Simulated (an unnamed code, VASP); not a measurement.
Al in VASP and in the unnamed code

```xyz
1
Lattice="0.0000 2.2720 1.6063 2.2720 0.0000 1.6063 2.2720 2.2720 0.0000" Properties=species:S:1:pos:R:3 pbc="T T T"
Al    0.0000    0.0000    0.0000
```

Alike in both runs: task single point; functional r2SCAN; k mesh 22 × 22 × 22; occupations gaussian, width 0.15 eV; no spin polarisation.

|  | VASP | unnamed code |
| --- | --- | --- |
| version | VASP 6.6.1 | unnamed code |
| potentials or method | VASP PAW PBE potentials, release 64 (Al) | scalar-relativistic, plane waves, PAW |
| plane-wave cutoff (eV) | 520 | 500 |
| valence electrons in the cell | 3 | 3 |

```tsv
	VASP	unnamed code	unnamed code less VASP
gap on the k mesh at the Fermi level (eV)	none	none	-
pressure (GPa)	-2.1	-1.8	+0.29
```

VASP's potentials were made for PBE, not for r2SCAN. A gap of «none» marks a metal or a gap that the smearing closes.

Time and hardware:

- unnamed code: 13 s of wall time on 1 thread of an AMD EPYC 7R43 (Zen 3), started by `dft run input.yaml --threads 1 --pin off --max-ram 2560MiB --backend cpu --events-out ev --progress --plain --runs-dir out`.

Each run was timed once on a host shared with other jobs, which can slow it. A time includes anything else that the run computed. The unnamed code was a development build. These times show the scale of the cost.
